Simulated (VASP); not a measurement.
# Si (Fd-3m) in VASP: relaxation of cell and atoms with LDA

Aim: the relaxation of cell and atoms of Si with LDA.

Everything below comes from runs of VASP 6.6.1. Logs are shortened: lines on timing, memory, paths and dates and some standing lists are left out, and cuts for length are marked.

### Step 1. The cell of the first run

The structure is cubic, space group Fd-3m (No. 227). Conventional cell: a = 5.430 Å, b = 5.430 Å, c = 5.430 Å, α = 90.00°, β = 90.00°, γ = 90.00°. Within 3.1 Å of Si (site symmetry -43m) lie 4 Si at 2.35 Å.

### Step 2. Relaxation of cell and atoms, LDA

File INCAR:

```
SYSTEM = Si
PREC     = Accurate       ! precision mode
ENCUT    = 500            ! plane-wave cutoff, eV
EDIFF    = 1E-7           ! SCF threshold, eV
ISMEAR   = 0              ! smearing method
SIGMA    = 0.01           ! smearing width, eV
LREAL    = .FALSE.        ! projectors in reciprocal space
LASPH    = .TRUE.         ! aspherical terms in the spheres
NELM     = 120            ! most SCF steps
ALGO     = Normal         ! electronic algorithm
ISIF     = 3              ! what is computed and relaxed
LWAVE    = .FALSE.        ! write WAVECAR
LCHARG   = .FALSE.        ! write CHGCAR
IBRION   = 2              ! ionic algorithm
NSW      = 80             ! ionic steps
EDIFFG   = -0.005         ! ionic threshold
GGA_COMPAT= .FALSE.      
NELMIN   = 4
```

File KPOINTS:

```
regular mesh
0
G
  10 10 10
  0 0 0
```

File POSCAR:

```
Si
1.0
    0.0000000000      2.7150000000      2.7150000000
    2.7150000000      0.0000000000      2.7150000000
    2.7150000000      2.7150000000      0.0000000000
Si
2
Direct
    0.0000000000      0.0000000000      0.0000000000
    0.2500000000      0.2500000000      0.2500000000
```

Potentials or basis: VASP PAW LDA potentials, release 64 (Si).

Command:

```bash
$ cat potpaw_LDA.64/Si/POTCAR > POTCAR
$ mpirun -np 1 vasp_std > vasp.out
```

OUTCAR:

```text
SYSTEM = Si
   PREC = Accurate
   ENCUT = 500
   EDIFF = 1E-7
   ISMEAR = 0
   LREAL = .FALSE.
   LASPH = .TRUE.
   NELM = 120
   ISIF = 3
   IBRION = 2
   NSW = 80
   EDIFFG = -0.005
   NELMIN = 4

 ion  position               nearest neighbor table
   1  0.000  0.000  0.000-   2 2.35   2 2.35   2 2.35   2 2.35
   2  0.250  0.250  0.250-   1 2.35   1 2.35   1 2.35   1 2.35

  LATTYP: Found a face centered cubic cell.
 ALAT       =     5.4300000000

  Lattice vectors:

 A1 = (   0.0000000000,   2.7150000000,   2.7150000000)
 A2 = (   2.7150000000,   0.0000000000,   2.7150000000)
 A3 = (   2.7150000000,   2.7150000000,   0.0000000000)

Analysis of symmetry for initial positions (statically):
=====================================================================
 Subroutine PRICEL returns:
 Original cell was already a primitive cell.

 Routine SETGRP: Setting up the symmetry group for a
 face centered cubic supercell.

 Subroutine GETGRP returns: Found 48 space group operations
 (whereof 24 operations were pure point group operations)
 out of a pool of 48 trial point group operations.

The static configuration has the point symmetry T_d .
 The point group associated with its full space group is O_h .

Analysis of symmetry for dynamics (positions and initial velocities):
=====================================================================
 Subroutine PRICEL returns:
 Original cell was already a primitive cell.

 Routine SETGRP: Setting up the symmetry group for a
 face centered cubic supercell.

 Subroutine GETGRP returns: Found 48 space group operations
 (whereof 24 operations were pure point group operations)
 out of a pool of 48 trial point group operations.

The dynamic configuration has the point symmetry T_d .
 The point group associated with its full space group is O_h .

 Subroutine INISYM returns: Found 48 space group operations
 (whereof 24 operations are pure point group operations),
 and found     1 'primitive' translations

----------------------------------------------------------------------------------------

                                     Primitive cell

  volume of cell :      40.0258

  direct lattice vectors                    reciprocal lattice vectors
     0.000000000  2.715000000  2.715000000    -0.184162063  0.184162063  0.184162063
     2.715000000  0.000000000  2.715000000     0.184162063 -0.184162063  0.184162063
     2.715000000  2.715000000  0.000000000     0.184162063  0.184162063 -0.184162063

  length of vectors
     3.839589822  3.839589822  3.839589822     0.318978049  0.318978049  0.318978049

  position of ions in fractional coordinates (direct lattice)
     0.000000000  0.000000000  0.000000000
     0.250000000  0.250000000  0.250000000

  ion indices of the primitive-cell ions
   primitive index   ion index
                 1           1
                 2           2

----------------------------------------------------------------------------------------

 KPOINTS: regular mesh

Automatic generation of k-mesh.
 Grid dimensions read from file:
 generate k-points for:   10   10   10

 Generating k-lattice:

  Cartesian coordinates                     Fractional coordinates (reciprocal lattice)
    -0.018416206  0.018416206  0.018416206     0.100000000  0.000000000  0.000000000
     0.018416206 -0.018416206  0.018416206     0.000000000  0.100000000  0.000000000
     0.018416206  0.018416206 -0.018416206     0.000000000  0.000000000  0.100000000

  Length of vectors
     0.031897805  0.031897805  0.031897805

  Shift w.r.t. Gamma in fractional coordinates (k-lattice)
     0.000000000  0.000000000  0.000000000

 Subroutine IBZKPT returns following result:
 ===========================================

 Found     47 irreducible k-points:

 Following reciprocal coordinates:
            Coordinates               Weight
  0.000000  0.000000  0.000000      1.000000
  0.100000  0.000000  0.000000      8.000000
  0.200000  0.000000  0.000000      8.000000
  0.300000  0.000000  0.000000      8.000000
  0.400000  0.000000  0.000000      8.000000
  0.500000  0.000000  0.000000      4.000000
[... 16 lines left out ...]
  0.300000  0.300000  0.000000      6.000000
  0.400000  0.300000  0.000000     24.000000
 [... further k-points ...]
   k-points           NKPTS =     47   k-points in BZ     NKDIM =     47   number of bands    NBANDS=      8
   number of dos      NEDOS =    301   number of ions     NIONS =      2
   total plane-waves  NPLWV =  21952
   dimension x,y,z NGX =    28 NGY =   28 NGZ =   28
   dimension x,y,z NGXF=    56 NGYF=   56 NGZF=   56
   ions per type =               2
   NGX,Y,Z   is equivalent  to a cutoff of  12.12, 12.12, 12.12 a.u.
   NGXF,Y,Z  is equivalent  to a cutoff of  24.25, 24.25, 24.25 a.u.
 SYSTEM =  Si
   PREC   = accura    normal or accurate (medium, high low for compatibility)
   ISTART =      0    job   : 0-new  1-cont  2-samecut
   ICHARG =      2    charge: 1-file 2-atom 10-const
   ISPIN  =      1    spin polarized calculation?
   LNONCOLLINEAR =      F non collinear calculations
   LSORBIT =      F    spin-orbit coupling
   LASPH  =      T    aspherical Exc in radial PAW
   ENCUT  =  500.0 eV  36.75 Ry    6.06 a.u.   7.00  7.00  7.00*2*pi/ulx,y,z
   NELM   =    120;   NELMIN=  4; NELMDL= -5     # of ELM steps
   EDIFF  = 0.1E-06   stopping-criterion for ELM
   LREAL  =      F    real-space projection
   EDIFFG = -.5E-02   stopping-criterion for IOM
   NSW    =     80    number of steps for IOM
   IBRION =      2    ionic relax: 0-MD 1-quasi-New 2-CG
   NFREE  =      1    steps in history (QN), initial steepest desc. (CG)
   ISIF   =      3    stress and relaxation
   ISYM   =      2    0-nonsym 1-usesym 2-fastsym
   POTIM  = 0.5000    time-step for ionic-motion
   TEBEG  =    0.0;   TEEND  =   0.0 temperature during run
   PSTRESS=    0.0 pullay stress
   NELECT =       8.0000    total number of electrons
   NUPDOWN=      -1.0000    fix difference up-down
   EMIN   =  10.00;   EMAX   =-10.00  energy-range for DOS
   EFERMI =   0.00;   METHOD = LEGACY
   ISMEAR =     0;   SIGMA  =   0.01  broadening in eV -4-tet -1-fermi 0-gaus
   EFERMI_NEDOS =   21; number of points for ismear=-14 and -15
   IALGO  =     38    algorithm
   IMIX   =      4    mixing-type and parameters
     AMIX     =   0.40;   BMIX     =  1.00
     AMIX_MAG =   1.60;   BMIX_MAG =  1.00
  volume/ion in A,a.u.               =      20.01       135.05
  Fermi-wavevector in a.u.,A,eV,Ry     =   0.957176  1.808800 12.465458  0.916185
  Thomas-Fermi vector in A             =   2.086170
   LORBIT       =      0    0 simple, 1 ext, 2 COOP (PROOUT), +10 PAW based schemes
   GGA     = CA    functional components
   LHFCALC =     F    Hartree Fock is set to
   AEXX    =    0.0000 exact exchange contribution
   IVDW    =     0    specifies the selected vdW correction
   LEPSILON=     F    determine dielectric tensor
   LRPA    =     F    only Hartree local field effects (RPA)
 conjugate gradient relaxation of ions
 non-spin polarized calculation
 Gauss-broadening in eV      SIGMA  =   0.01
  energy-cutoff  :      500.00
  volume of cell :       40.03
 maximum number of plane-waves:      1034
   NGX = 13   NGY = 13   NGZ = 13

--------------------------------------- Ionic step        1  -------------------------------------------

 number of electron       8.0000001 magnetization

 Free energy of the ion-electron system (eV)
  ---------------------------------------------------
  ext. energy  EPLUGINS =         0.00000000
  ---------------------------------------------------
  free energy    TOTEN  =       -11.91643426 eV

  energy without entropy =      -11.91643426  energy(sigma->0) =      -11.91643426

------------------------ aborting loop because EDIFF is reached ----------------------------------------

  FORCE on cell =-STRESS in cart. coord.  units (eV):
  Direction    XX          YY          ZZ          XY          YZ          ZX
  --------------------------------------------------------------------------------------
  -------------------------------------------------------------------------------------
  Total       -0.3523309     -0.3523309     -0.3523309     -0.0000000     -0.0000000      0.0000000
  in kB      -14.1033331    -14.1033331    -14.1033331     -0.0000000     -0.0000000      0.0000000
  external PRESSURE =     -14.1033331 kB  Pullay stress =       0.0000000 kB

 VOLUME and BASIS-vectors are now :
 -----------------------------------------------------------------------------
  energy-cutoff  :      500.00
  volume of cell :       40.03
      direct lattice vectors                 reciprocal lattice vectors
     0.000000000  2.715000000  2.715000000    -0.184162063  0.184162063  0.184162063
     2.715000000  0.000000000  2.715000000     0.184162063 -0.184162063  0.184162063
     2.715000000  2.715000000  0.000000000     0.184162063  0.184162063 -0.184162063
[... 37 lines left out ...]
 POSITION                                       TOTAL-FORCE (eV/Angst)
 -----------------------------------------------------------------------------------
     -0.00000      2.69193      2.69193         0.000000      0.000000      0.000000
      1.34596      1.34596      1.34596        -0.000000     -0.000000     -0.000000
 -----------------------------------------------------------------------------------
    total drift:                                0.000000     -0.000000     -0.000000

  FREE ENERGIE OF THE ION-ELECTRON SYSTEM (eV)
  ---------------------------------------------------
  free  energy   TOTEN  =       -11.9177717872 eV

  energy  without entropy=      -11.9177717872  energy(sigma->0) =      -11.91777179

--------------------------------------- Ionic step        3  -------------------------------------------

 number of electron       8.0000001 magnetization

 Free energy of the ion-electron system (eV)
  ---------------------------------------------------
  ext. energy  EPLUGINS =         0.00000000
  ---------------------------------------------------
  free energy    TOTEN  =       -11.91910483 eV

  energy without entropy =      -11.91910483  energy(sigma->0) =      -11.91910483

 E-fermi :   6.0114     XC(G=0):  -9.6638

 val. band max:        5.9285348613   @ k =   0.0000   0.0000   0.0000
 cond. band min:       6.3818318655   @ k =   0.4000   0.4000   0.0000
 fundamental gap:      0.4532970042
 Fermi energy:         6.0114388499

 k-point     1 :       0.0000    0.0000    0.0000
  band No.  band energies     occupation
      1      -6.1348      2.00000
      2       5.9285      2.00000
      3       5.9285      2.00000
      4       5.9285      2.00000
      5       8.4591      0.00000
      6       8.4591      0.00000
      7       8.4591      0.00000
      8       9.3152      0.00000

 k-point     2 :       0.1000    0.0000    0.0000
  band No.  band energies     occupation
      1      -6.0021      2.00000
      2       4.7697      2.00000
      3       5.7264      2.00000
      4       5.7264      2.00000
      5       8.4696      0.00000
      6       8.7559      0.00000
      7       8.7559      0.00000
      8      10.2292      0.00000
[... 221 lines left out ...]
 k-point    23 :       0.3000    0.3000    0.0000
  band No.  band energies     occupation
      1      -4.5645      2.00000
      2       1.5020      2.00000
      3       3.6642      2.00000
      4       3.6642      2.00000
      5       6.6784      0.00000
      6       8.2255      0.00000
      7      12.5765      0.00000
      8      12.5765      0.00000

 k-point    24 :       0.4000    0.3000    0.0000
  band No.  band energies     occupation
      1      -3.9427      2.00000
      2       0.4868      2.00000
      3       3.0156      2.00000
      4       3.4576      2.00000
      5       6.8666      0.00000
      6       8.0607      0.00000
      7      12.8759      0.00000
      8      12.9917      0.00000

 [... further k-points ...]

------------------------ aborting loop because EDIFF is reached ----------------------------------------

  FORCE on cell =-STRESS in cart. coord.  units (eV):
  Direction    XX          YY          ZZ          XY          YZ          ZX
  --------------------------------------------------------------------------------------
  -------------------------------------------------------------------------------------
  Total       -0.0002310     -0.0002310     -0.0002310      0.0000000      0.0000000      0.0000000
  in kB       -0.0093880     -0.0093880     -0.0093880      0.0000000      0.0000000      0.0000000
  external PRESSURE =      -0.0093880 kB  Pullay stress =       0.0000000 kB

 VOLUME and BASIS-vectors are now :
 -----------------------------------------------------------------------------
  energy-cutoff  :      500.00
  volume of cell :       39.43
      direct lattice vectors                 reciprocal lattice vectors
    -0.000000000  2.701410972  2.701410972    -0.185088461  0.185088461  0.185088461
     2.701410972 -0.000000000  2.701410972     0.185088461 -0.185088461  0.185088461
     2.701410972  2.701410972 -0.000000000     0.185088461  0.185088461 -0.185088461

 POSITION                                       TOTAL-FORCE (eV/Angst)
 -----------------------------------------------------------------------------------
      0.00000      0.00000      0.00000        -0.000000     -0.000000     -0.000000
      1.35071      1.35071      1.35071         0.000000      0.000000      0.000000
 -----------------------------------------------------------------------------------
    total drift:                                0.000000      0.000000     -0.000000

  FREE ENERGIE OF THE ION-ELECTRON SYSTEM (eV)
  ---------------------------------------------------
  free  energy   TOTEN  =       -11.9191048334 eV

  energy  without entropy=      -11.9191048334  energy(sigma->0) =      -11.91910483

 reached required accuracy - stopping structural energy minimisation
```

Run time: 18 s. Hardware: 1 thread of Intel Xeon 8481C, shared host; peak memory 0.14 GiB.

What came out:

```
Free energy                           : -11.9191 eV
Relaxed volume                        : 19.71 Å³/atom
Relaxed cell                          : a = 3.820 Å, b = 3.820 Å, c = 3.820 Å, α = 60.00°, β = 60.00°, γ = 60.00°
Space group after relaxing (to 0.1 Å) : Fd-3m (No. 227)
Energy gained by relaxing             : 1.3 meV/atom
Ionic steps                           : 3
Pressure after relaxing               : 0.0 GPa
Band gap on the k mesh                : 0.45 eV (least direct gap 2.53 eV)
```

The path:
```
step  energy change (eV)  largest force (eV/Å)  pressure (GPa)  volume (Å³)
   1              0.0000                0.0000           -1.41        40.03
   2             -0.0013                0.0000            1.04        39.01
   3             -0.0027                0.0000            0.00        39.43
```

Final structure:
```
CELL_PARAMETERS angstrom
0.00000 2.70141 2.70141
2.70141 0.00000 2.70141
2.70141 2.70141 0.00000
ATOMIC_POSITIONS crystal
Si 0.00000 0.00000 0.00000
Si 0.25000 0.25000 0.25000
```

A k mesh can miss the band edges.
